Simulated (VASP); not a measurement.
# Au in VASP: a series of runs

Au is run at these levels: PBE; tasks: relaxation of the atoms, single point.

All numbers are computed with VASP 6.6.1; they aren't measurements. Logs are shortened: lines on timing, memory, paths and dates and some standing lists are left out, and cuts for length are marked.

## (1) The cell of the first run

The cell holds a slab with vacuum, 5 atoms: a = 2.940 Å, b = 4.158 Å, c = 21.880 Å, α = 90.00°, β = 90.00°, γ = 90.00°.

## (2) Relaxation of the atoms, PBE

Contents of INCAR:

```
  PREC = Accurate
  ENCUT = 520
  EDIFF = 1E-6
  ISMEAR = -1
  SIGMA = 0.05
  LREAL = F
  LASPH = T
  NELM = 80
  ALGO = Normal
  ISIF = 2
  LWAVE = F
  LCHARG = F
  LDIPOL = T
  IDIPOL = 3
  DIPOL = 0.5 0.5 0.500
  GGA = PE
  IBRION = 2
  NSW = 32
  EDIFFG = -0.01
  KPAR = 4
```

Contents of KPOINTS:

```
regular mesh
0
Gamma
  12 9 1
```

Contents of POSCAR:

```
Au
1.0
    2.9400990585      0.0000000000      0.0000000000
    0.0000000000      4.1579279633      0.0000000000
    0.0000000000      0.0000000000     21.8802000000
Au
5
Direct
    0.0000000000      0.0000000000      0.3697836719
    0.5000000000      0.5000000000      0.4291948294
    0.0000000000      0.0000000000      0.5000000000
    0.5000000000      0.5000000000      0.5708051708
    0.0000000000      0.0000000000      0.6302163279
```

Potentials or basis: VASP PAW PBE potentials, release 64 (Au).

The run is started by

```bash
$ cat potpaw_PBE.64/Au/POTCAR > POTCAR
$ mpirun -np 4 vasp_std > vasp.out
```

OUTCAR:

```text
PREC = Accurate
   ENCUT = 520
   EDIFF = 1E-6
   ISMEAR = -1
   LREAL = F
   LASPH = T
   NELM = 80
   ISIF = 2
   GGA = PE
   IBRION = 2
   NSW = 32
   EDIFFG = -0.01

 ion  position               nearest neighbor table
   1  0.000  0.000  0.370-   3 2.85   2 2.86   2 2.86   2 2.86   2 2.86
   2  0.500  0.500  0.429-   1 2.86   1 2.86   1 2.86   1 2.86   3 2.98   3 2.98   3 2.98   3 2.98
                             4 3.10
   3  0.000  0.000  0.500-   5 2.85   1 2.85   2 2.98   2 2.98   2 2.98   2 2.98   4 2.98   4 2.98
                             4 2.98   4 2.98
   4  0.500  0.500  0.571-   5 2.86   5 2.86   5 2.86   5 2.86   3 2.98   3 2.98   3 2.98   3 2.98
                             2 3.10
   5  0.000  0.000  0.630-   3 2.85   4 2.86   4 2.86   4 2.86   4 2.86

  LATTYP: Found a simple orthorhombic cell.
 ALAT       =     2.9400990585
 B/A-ratio  =     1.4142135624
 C/A-ratio  =     7.4419941521

  Lattice vectors:

 A1 = (   2.9400990585,   0.0000000000,   0.0000000000)
 A2 = (   0.0000000000,   4.1579279633,   0.0000000000)
 A3 = (   0.0000000000,   0.0000000000,  21.8802000000)

Analysis of symmetry for initial positions (statically):
=====================================================================
 Subroutine PRICEL returns:
 Original cell was already a primitive cell.

 Routine SETGRP: Setting up the symmetry group for a
 simple orthorhombic supercell.

 Subroutine GETGRP returns: Found  8 space group operations
 (whereof  8 operations were pure point group operations)
 out of a pool of  8 trial point group operations.

The static configuration has the point symmetry D_2h.

Analysis of symmetry for dynamics (positions and initial velocities):
=====================================================================
 Subroutine PRICEL returns:
 Original cell was already a primitive cell.

 Routine SETGRP: Setting up the symmetry group for a
 simple orthorhombic supercell.

 Subroutine GETGRP returns: Found  8 space group operations
 (whereof  8 operations were pure point group operations)
 out of a pool of  8 trial point group operations.

The dynamic configuration has the point symmetry D_2h.

 Subroutine INISYM returns: Found  8 space group operations
 (whereof  8 operations are pure point group operations),
 and found     1 'primitive' translations

[... 168 lines left out ...]
     2.940099058  0.000000000  0.000000000     0.340124594  0.000000000  0.000000000
     0.000000000  4.157927963  0.000000000     0.000000000  0.240504407  0.000000000
     0.000000000  0.000000000 21.880200000     0.000000000  0.000000000  0.045703421

 POSITION                                       TOTAL-FORCE (eV/Angst)
 -----------------------------------------------------------------------------------
      0.00000      0.00000      8.09094         0.000000     -0.000000      0.010454
      1.47005      2.07896      9.39087         0.000000      0.000000     -0.005023
      0.00000      0.00000     10.94010         0.000000      0.000000      0.000000
      1.47005      2.07896     12.48933         0.000000      0.000000      0.005023
      0.00000      0.00000     13.78926         0.000000      0.000000     -0.010454
 -----------------------------------------------------------------------------------
    total drift:                                0.000000     -0.000000     -0.000001

  FREE ENERGIE OF THE ION-ELECTRON SYSTEM (eV)
  ---------------------------------------------------
  free  energy   TOTEN  =       -14.7237059718 eV

  energy  without entropy=      -14.7089109300  energy(sigma->0) =      -14.71630845

--------------------------------------- Ionic step        2  -------------------------------------------

 number of electron      54.9999992 magnetization

 dipolmoment           0.000000      0.000000     -0.000000 electrons x Angstroem

 Free energy of the ion-electron system (eV)
  ---------------------------------------------------
  ext. energy  EPLUGINS =         0.00000000
  ---------------------------------------------------
  free energy    TOTEN  =       -14.72371773 eV

  energy without entropy =      -14.70893822  energy(sigma->0) =      -14.71632798

 E-fermi :  -0.3996     XC(G=0):  -4.9600

 val. band max:       -0.4027893900   @ k =   0.5000   0.0000   0.0000
 cond. band min:      -0.3530516047   @ k =   0.5000   0.1111   0.0000
 fundamental gap:      0.0497377853
 Fermi energy:        -0.3995839751

 k-point     1 :       0.0000    0.0000    0.0000
  band No.  band energies     occupation
      1      -8.9516      2.00000
      2      -7.4462      2.00000
      3      -6.5820      2.00000
      4      -6.2009      2.00000
      5      -6.0882      2.00000
      6      -5.6118      2.00000
[... 853 lines left out ...]
     32       2.8999      0.00000
     33       4.9898      0.00000

 [... further k-points ...]

------------------------ aborting loop because EDIFF is reached ----------------------------------------

 vacuum level on the upper side and lower side of the slab       (xc-potential included)        -0.037        -0.037

  FORCE on cell =-STRESS in cart. coord.  units (eV):
  Direction    XX          YY          ZZ          XY          YZ          ZX
  --------------------------------------------------------------------------------------
  -------------------------------------------------------------------------------------
  Total       -3.6633249     -1.4790362     -0.0985042     -0.0000000      0.0000000      0.0000000
  in kB      -21.9429901     -8.8592954     -0.5900315     -0.0000000      0.0000000      0.0000000
  external PRESSURE =     -10.4641056 kB  Pullay stress =       0.0000000 kB

 VOLUME and BASIS-vectors are now :
 -----------------------------------------------------------------------------
  energy-cutoff  :      520.00
  volume of cell :      267.48
      direct lattice vectors                 reciprocal lattice vectors
     2.940099058  0.000000000  0.000000000     0.340124594  0.000000000  0.000000000
     0.000000000  4.157927963  0.000000000     0.000000000  0.240504407  0.000000000
     0.000000000  0.000000000 21.880200000     0.000000000  0.000000000  0.045703421

 POSITION                                       TOTAL-FORCE (eV/Angst)
 -----------------------------------------------------------------------------------
      0.00000      4.15793      8.09145         0.000000      0.000000      0.006385
      1.47005      2.07896      9.39063         0.000000      0.000000     -0.002501
      0.00000      0.00000     10.94010         0.000000      0.000000      0.000000
      1.47005      2.07896     12.48957         0.000000      0.000000      0.002501
      0.00000      0.00000     13.78875         0.000000      0.000000     -0.006385
 -----------------------------------------------------------------------------------
    total drift:                                0.000000      0.000000     -0.000001

  FREE ENERGIE OF THE ION-ELECTRON SYSTEM (eV)
  ---------------------------------------------------
  free  energy   TOTEN  =       -14.7237177317 eV

  energy  without entropy=      -14.7089382237  energy(sigma->0) =      -14.71632798

 reached required accuracy - stopping structural energy minimisation

 vacuum level on the upper side and lower side of the slab         4.455         4.455
```

OSZICAR:

```text
N       E                     dE             d eps       ncg     rms          rms(c)
DAV:   1     0.372347820385E+03    0.37235E+03   -0.23539E+04  2310   0.138E+03
DAV:   2     0.437055117690E+01   -0.36798E+03   -0.34840E+03  2937   0.270E+02
DAV:   3    -0.155413732512E+02   -0.19912E+02   -0.19289E+02  2722   0.601E+01
[... 15 lines left out ...]
DAV:  19    -0.147237059718E+02   -0.74146E-06   -0.13149E-08  1415   0.816E-04
   1 F= -.14723706E+02 E0= -.14716308E+02  d E =-.147237E+02
       N       E                     dE             d eps       ncg     rms          rms(c)
DAV:   1    -0.147237136191E+02   -0.83888E-05   -0.41062E-03  2366   0.291E-01    0.803E-03
DAV:   2    -0.147237178951E+02   -0.42760E-05   -0.42733E-05  2483   0.420E-02    0.582E-03
DAV:   3    -0.147237177317E+02    0.16342E-06   -0.13925E-06  1453   0.782E-03
   2 F= -.14723718E+02 E0= -.14716328E+02  d E =-.117599E-04
```

Wall time 2.6 min (4 MPI ranks of Intel Xeon Platinum 8175M at 2.50GHz (Skylake/Cascade Lake), shared host); peak memory 0.5 GiB.

Results:

```yaml
Free_energy: -14.7237 eV
Energy_gained_by_relaxing: 0.0 meV/atom
Ionic_steps: 2
Largest_force_after_relaxing: 0.006 eV/Å
Band_gap_on_the_k_mesh: zero (an odd number of electrons rules out a gap without spin polarisation)
```

Forces in eV/Å, atoms in the order of the input:
```
Au   0.000  0.000  0.006
Au   0.000  0.000 -0.003
Au   0.000  0.000  0.000
Au   0.000  0.000  0.003
Au   0.000  0.000 -0.006
```

Final structure:
```
Au
1.0
     2.94010    0.00000    0.00000
     0.00000    4.15793    0.00000
     0.00000    0.00000   21.88020
Au
5
Direct
  0.00000 0.00000 0.36981
  0.50000 0.50000 0.42918
  0.00000 0.00000 0.50000
  0.50000 0.50000 0.57082
  0.00000 0.00000 0.63019
```

Levels at points of the mesh, in eV from the Fermi level:
| k point | band 25 | band 26 | band 27 | band 28 | band 29 | band 30 | band 31 | band 32 |
| --- | --- | --- | --- | --- | --- | --- | --- | --- |
| (0.00, 0.00, 0.00) | -2.04 | -1.81 | -1.58 | -1.24 | 0.61 | 2.50 | 3.46 | 4.73 |
| (0.50, 0.00, 0.00) | -1.61 | -0.07 | 0.00 | 0.49 | 0.78 | 1.86 | 3.47 | 4.44 |

Caveat: spin-orbit coupling is left out, which moves the levels of the heavy elements.

(Part 1 of 2 ends here.)

The gap in the log of VASP goes by the Fermi energy; the results here count the filled bands.